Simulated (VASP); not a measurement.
# ScGa3N2 (P-4m2) in VASP: single point with PBE

Aim: the single point of ScGa3N2 with PBE.

All numbers are computed with VASP 6.6.1; they aren't measurements. Logs are shortened: lines on timing, memory, paths and dates and some standing lists are left out, and cuts for length are marked.

### Step 1. The cell of the first run

Symmetry: P-4m2, No. 115, tetragonal system. Conventional cell: a = 3.967 Å, b = 3.967 Å, c = 6.539 Å, α = 90.00°, β = 90.00°, γ = 90.00°. Within 2.9 Å of Sc (site symmetry -4m2) lie 4 N at 2.11 Å and 4 Ga at 2.80 Å. Ga (site symmetry -4m2) has 4 N at 2.11 Å and 4 Sc at 2.80 Å within 2.9 Å. Within 3.7 Å of Ga (site symmetry -4m2) lie 6 Ga at 2.80 to 3.27 Å and 4 N at 3.23 Å. Within 3.7 Å of Ga (site symmetry -4m2) lie 4 Ga at 2.80 Å and 4 N at 3.23 Å and 2 Sc at 3.27 Å. N (site symmetry 2mm) has 2 Sc at 2.11 Å and 2 Ga at 2.11 Å within 2.8 Å.

### Step 2. Single point, PBE

The input, INCAR:

```
  PREC = Accurate
  ENCUT = 600
  EDIFF = 1E-6
  ISMEAR = 0
  SIGMA = 0.15
  LREAL = False
  LASPH = True
  NELM = 120
  ALGO = Normal
  ISIF = 2
  LWAVE = False
  LCHARG = False
  GGA = PE
  NBANDS = 39
  GGA_COMPAT = False
```

The input, KPOINTS:

```
Automatic mesh
0
Gamma
  3 3 2
```

The input, POSCAR:

```
ScGa3N2
1.0
    3.9665926602      0.0000000000      0.0000000000
    0.0000000000      3.9665926602      0.0000000000
    0.0000000000      0.0000000000      6.5387401125
Sc Ga N
1 3 2
Direct
    0.0000000000      0.0000000000      0.0000000000
    0.5000000000      0.5000000000      0.0000000000
    0.5000000000      0.5000000000      0.5000000000
    0.0000000000      0.0000000000      0.5000000000
    0.5000000000      0.0000000000      0.8900083471
    0.0000000000      0.5000000000      0.1099916529
```

Potentials or basis: VASP PAW PBE potentials, release 64 (Sc_sv, Ga_d, N).

The run is started by

```console
$ cat potpaw_PBE.64/Sc_sv/POTCAR potpaw_PBE.64/Ga_d/POTCAR potpaw_PBE.64/N/POTCAR > POTCAR
$ mpirun -np 1 vasp_std > vasp.out
```

OUTCAR:

```text
PREC = Accurate
   ENCUT = 600
   EDIFF = 1E-6
   ISMEAR = 0
   LREAL = False
   LASPH = True
   NELM = 120
   ISIF = 2
   GGA = PE

 ion  position               nearest neighbor table
   1  0.000  0.000  0.000-   5 2.11   6 2.11   6 2.11   5 2.11   2 2.80   2 2.80   2 2.80   2 2.80

   2  0.500  0.500  0.000-   5 2.11   6 2.11   5 2.11   6 2.11   1 2.80   1 2.80   1 2.80   1 2.80

   3  0.500  0.500  0.500-   4 2.80   4 2.80   4 2.80   4 2.80
   4  0.000  0.000  0.500-   3 2.80   3 2.80   3 2.80   3 2.80
   5  0.500  0.000  0.890-   1 2.11   2 2.11   2 2.11   1 2.11
   6  0.000  0.500  0.110-   1 2.11   2 2.11   1 2.11   2 2.11

  LATTYP: Found a simple tetragonal cell.
 ALAT       =     3.9665926602
 C/A-ratio  =     1.6484526324

  Lattice vectors:

 A1 = (   3.9665926602,   0.0000000000,   0.0000000000)
 A2 = (   0.0000000000,   3.9665926602,   0.0000000000)
 A3 = (   0.0000000000,   0.0000000000,   6.5387401125)

Analysis of symmetry for initial positions (statically):
=====================================================================
 Subroutine PRICEL returns:
 Original cell was already a primitive cell.

 Routine SETGRP: Setting up the symmetry group for a
 simple tetragonal supercell.

 Subroutine GETGRP returns: Found  8 space group operations
 (whereof  8 operations were pure point group operations)
 out of a pool of 16 trial point group operations.

The static configuration has the point symmetry D_2d.

Analysis of symmetry for dynamics (positions and initial velocities):
=====================================================================
 Subroutine PRICEL returns:
 Original cell was already a primitive cell.

 Routine SETGRP: Setting up the symmetry group for a
 simple tetragonal supercell.

 Subroutine GETGRP returns: Found  8 space group operations
 (whereof  8 operations were pure point group operations)
 out of a pool of 16 trial point group operations.

The dynamic configuration has the point symmetry D_2d.

 Subroutine INISYM returns: Found  8 space group operations
 (whereof  8 operations are pure point group operations),
 and found     1 'primitive' translations

----------------------------------------------------------------------------------------

                                     Primitive cell

  volume of cell :     102.8796

  direct lattice vectors                    reciprocal lattice vectors
     3.966592660  0.000000000  0.000000000     0.252105544  0.000000000  0.000000000
     0.000000000  3.966592660  0.000000000     0.000000000  0.252105544  0.000000000
     0.000000000  0.000000000  6.538740113     0.000000000  0.000000000  0.152934661

  length of vectors
     3.966592660  3.966592660  6.538740113     0.252105544  0.252105544  0.152934661

  position of ions in fractional coordinates (direct lattice)
     0.000000000  0.000000000  0.000000000
     0.500000000  0.500000000  0.000000000
     0.500000000  0.500000000  0.500000000
     0.000000000  0.000000000  0.500000000
     0.500000000  0.000000000  0.890008347
     0.000000000  0.500000000  0.109991653

  ion indices of the primitive-cell ions
   primitive index   ion index
                 1           1
                 2           2
                 3           3
                 4           4
                 5           5
                 6           6

----------------------------------------------------------------------------------------

 KPOINTS: Automatic mesh

Automatic generation of k-mesh.
 Grid dimensions read from file:
 generate k-points for:    3    3    2

 Generating k-lattice:

  Cartesian coordinates                     Fractional coordinates (reciprocal lattice)
     0.084035181  0.000000000  0.000000000     0.333333333  0.000000000  0.000000000
     0.000000000  0.084035181  0.000000000     0.000000000  0.333333333  0.000000000
     0.000000000  0.000000000  0.076467330     0.000000000  0.000000000  0.500000000

  Length of vectors
     0.084035181  0.084035181  0.076467330

  Shift w.r.t. Gamma in fractional coordinates (k-lattice)
     0.000000000  0.000000000  0.000000000

 Subroutine IBZKPT returns following result:
 ===========================================

 Found      6 irreducible k-points:

 Following reciprocal coordinates:
            Coordinates               Weight
  0.000000  0.000000  0.000000      1.000000
  0.333333  0.000000  0.000000      4.000000
  0.333333  0.333333  0.000000      4.000000
  0.000000  0.000000  0.500000      1.000000
  0.333333  0.000000  0.500000      4.000000
  0.333333  0.333333  0.500000      4.000000
   k-points           NKPTS =      6   k-points in BZ     NKDIM =      6   number of bands    NBANDS=     39
   number of dos      NEDOS =    301   number of ions     NIONS =      6
   total plane-waves  NPLWV =  55296
   dimension x,y,z NGX =    32 NGY =   32 NGZ =   54
   dimension x,y,z NGXF=    64 NGYF=   64 NGZF=  108
   ions per type =               1   3   2
   NGX,Y,Z   is equivalent  to a cutoff of  13.41, 13.41, 13.73 a.u.
   NGXF,Y,Z  is equivalent  to a cutoff of  26.82, 26.82, 27.46 a.u.
 SYSTEM =  unknown system
   PREC   = accura    normal or accurate (medium, high low for compatibility)
   ISTART =      0    job   : 0-new  1-cont  2-samecut
   ICHARG =      2    charge: 1-file 2-atom 10-const
   ISPIN  =      1    spin polarized calculation?
   LNONCOLLINEAR =      F non collinear calculations
   LSORBIT =      F    spin-orbit coupling
   LASPH  =      T    aspherical Exc in radial PAW
   ENCUT  =  600.0 eV  44.10 Ry    6.64 a.u.   7.92  7.92 13.06*2*pi/ulx,y,z
   NELM   =    120;   NELMIN=  2; NELMDL= -5     # of ELM steps
   EDIFF  = 0.1E-05   stopping-criterion for ELM
   LREAL  =      F    real-space projection
   EDIFFG = 0.1E-04   stopping-criterion for IOM
   NSW    =      0    number of steps for IOM
   IBRION =     -1    ionic relax: 0-MD 1-quasi-New 2-CG
   NFREE  =      0    steps in history (QN), initial steepest desc. (CG)
   ISIF   =      2    stress and relaxation
   ISYM   =      2    0-nonsym 1-usesym 2-fastsym
   POTIM  = 0.5000    time-step for ionic-motion
   TEBEG  =    0.0;   TEEND  =   0.0 temperature during run
   PSTRESS=    0.0 pullay stress
   NELECT =      60.0000    total number of electrons
   NUPDOWN=      -1.0000    fix difference up-down
   EMIN   =  10.00;   EMAX   =-10.00  energy-range for DOS
   EFERMI =   0.00;   METHOD = LEGACY
   ISMEAR =     0;   SIGMA  =   0.15  broadening in eV -4-tet -1-fermi 0-gaus
   EFERMI_NEDOS =   21; number of points for ismear=-14 and -15
   IALGO  =     38    algorithm
   IMIX   =      4    mixing-type and parameters
     AMIX     =   0.40;   BMIX     =  1.00
     AMIX_MAG =   1.60;   BMIX_MAG =  1.00
  volume/ion in A,a.u.               =      17.15       115.71
  Fermi-wavevector in a.u.,A,eV,Ry     =   1.367778  2.584725 25.453991  1.870816
  Thomas-Fermi vector in A             =   2.493800
   LORBIT       =      0    0 simple, 1 ext, 2 COOP (PROOUT), +10 PAW based schemes
   GGA     = PE    functional components
   LHFCALC =     F    Hartree Fock is set to
   AEXX    =    0.0000 exact exchange contribution
   IVDW    =     0    specifies the selected vdW correction
   LEPSILON=     F    determine dielectric tensor
   LRPA    =     F    only Hartree local field effects (RPA)
 non-spin polarized calculation
 Gauss-broadening in eV      SIGMA  =   0.15
  energy-cutoff  :      600.00
  volume of cell :      102.88
 maximum number of plane-waves:      3450
 NGX is ok and might be reduce to    32

 number of electron      59.9999973 magnetization

 Free energy of the ion-electron system (eV)
  ---------------------------------------------------
  ext. energy  EPLUGINS =         0.00000000
  ---------------------------------------------------
  free energy    TOTEN  =       -32.50716089 eV

  energy without entropy =      -32.46445864  energy(sigma->0) =      -32.48580976

 E-fermi :   4.7000     XC(G=0): -10.2963

 val. band max:        4.6500244045   @ k =   0.3333   0.3333   0.0000
 cond. band min:       4.7703089802   @ k =   0.3333   0.0000   0.0000
 fundamental gap:      0.1202845757
 Fermi energy:         4.6999986862

 k-point     1 :       0.0000    0.0000    0.0000
  band No.  band energies     occupation
      1     -44.5944      2.00000
      2     -23.3361      2.00000
      3     -23.3182      2.00000
      4     -23.3182      2.00000
      5     -11.4678      2.00000
      6     -11.3452      2.00000
[... 31 lines left out ...]
     38       8.8177      0.00000
     39       9.2465      0.00000

 k-point     2 :       0.3333    0.0000    0.0000
  band No.  band energies     occupation
      1     -44.5920      2.00000
      2     -23.4031      2.00000
      3     -23.3300      2.00000
      4     -23.3158      2.00000
      5     -11.2992      2.00000
      6     -11.1193      2.00000
[... 31 lines left out ...]
     38       8.4702      0.00000
     39       9.7087      0.00000

 k-point     3 :       0.3333    0.3333    0.0000
  band No.  band energies     occupation
      1     -44.5897      2.00000
      2     -23.3961      2.00000
      3     -23.3937      2.00000
      4     -23.3237      2.00000
      5     -11.1250      2.00000
      6     -11.0526      2.00000
[... 31 lines left out ...]
     38       8.7672      0.00000
     39      10.2297      0.00000

 k-point     4 :       0.0000    0.0000    0.5000
  band No.  band energies     occupation
      1     -44.5944      2.00000
      2     -23.3363      2.00000
      3     -23.3182      2.00000
      4     -23.3182      2.00000
      5     -11.4692      2.00000
      6     -11.3414      2.00000
[... 31 lines left out ...]
     38       8.8141      0.00000
     39      10.2446      0.00000

 k-point     5 :       0.3333    0.0000    0.5000
  band No.  band energies     occupation
      1     -44.5920      2.00000
      2     -23.4031      2.00000
      3     -23.3302      2.00000
      4     -23.3158      2.00000
      5     -11.2999      2.00000
      6     -11.1176      2.00000
[... 31 lines left out ...]
     38       8.9491      0.00000
     39       9.5380      0.00000

 k-point     6 :       0.3333    0.3333    0.5000
  band No.  band energies     occupation
      1     -44.5897      2.00000
      2     -23.3961      2.00000
      3     -23.3937      2.00000
      4     -23.3239      2.00000
      5     -11.1244      2.00000
      6     -11.0493      2.00000
[... 31 lines left out ...]
     38       8.8757      0.00000
     39       9.0532      0.00000

------------------------ aborting loop because EDIFF is reached ----------------------------------------

  FORCE on cell =-STRESS in cart. coord.  units (eV):
  Direction    XX          YY          ZZ          XY          YZ          ZX
  --------------------------------------------------------------------------------------
  -------------------------------------------------------------------------------------
  Total        0.2123666      0.2123666     -0.1317768      0.0000000      0.0000000      0.0000000
  in kB        3.3072541      3.3072541     -2.0522024      0.0000000      0.0000000      0.0000000
  external PRESSURE =       1.5207686 kB  Pullay stress =       0.0000000 kB

 VOLUME and BASIS-vectors are now :
 -----------------------------------------------------------------------------
  energy-cutoff  :      600.00
  volume of cell :      102.88
      direct lattice vectors                 reciprocal lattice vectors
     3.966592660  0.000000000  0.000000000     0.252105544  0.000000000  0.000000000
     0.000000000  3.966592660  0.000000000     0.000000000  0.252105544  0.000000000
     0.000000000  0.000000000  6.538740113     0.000000000  0.000000000  0.152934661

 POSITION                                       TOTAL-FORCE (eV/Angst)
 -----------------------------------------------------------------------------------
      0.00000      0.00000      0.00000         0.000000     -0.000000      0.000000
      1.98330      1.98330      0.00000         0.000000     -0.000000      0.000000
      1.98330      1.98330      3.26937         0.000000      0.000000      0.000000
      0.00000      0.00000      3.26937         0.000000     -0.000000      0.000000
      1.98330      0.00000      5.81953         0.000000     -0.000000      0.016832
      0.00000      1.98330      0.71921         0.000000     -0.000000     -0.016832
 -----------------------------------------------------------------------------------
    total drift:                                0.000000     -0.000000      0.000000

  FREE ENERGIE OF THE ION-ELECTRON SYSTEM (eV)
  ---------------------------------------------------
  free  energy   TOTEN  =       -32.5071608852 eV

  energy  without entropy=      -32.4644586423  energy(sigma->0) =      -32.48580976
```

It took 37 s on 1 thread of Intel Xeon 8481C, shared host; peak memory 0.23 GiB.

What came out:

```
Free energy            : -32.5072 eV
Pressure               : 0.2 GPa
Largest force          : 0.017 eV/Å
Band gap on the k mesh : zero (bands 30 and 31 overlap by 0.12 eV)
```

Forces on the atoms (eV/Å):
```
Sc   0.000  0.000  0.000
Ga   0.000  0.000  0.000
Ga   0.000  0.000  0.000
Ga   0.000  0.000  0.000
N    0.000  0.000  0.017
N    0.000  0.000 -0.017
```

Caveat: the k points lie up to 0.53 Å⁻¹ apart.

The gap in the log of VASP goes by the Fermi energy; the results here count the filled bands.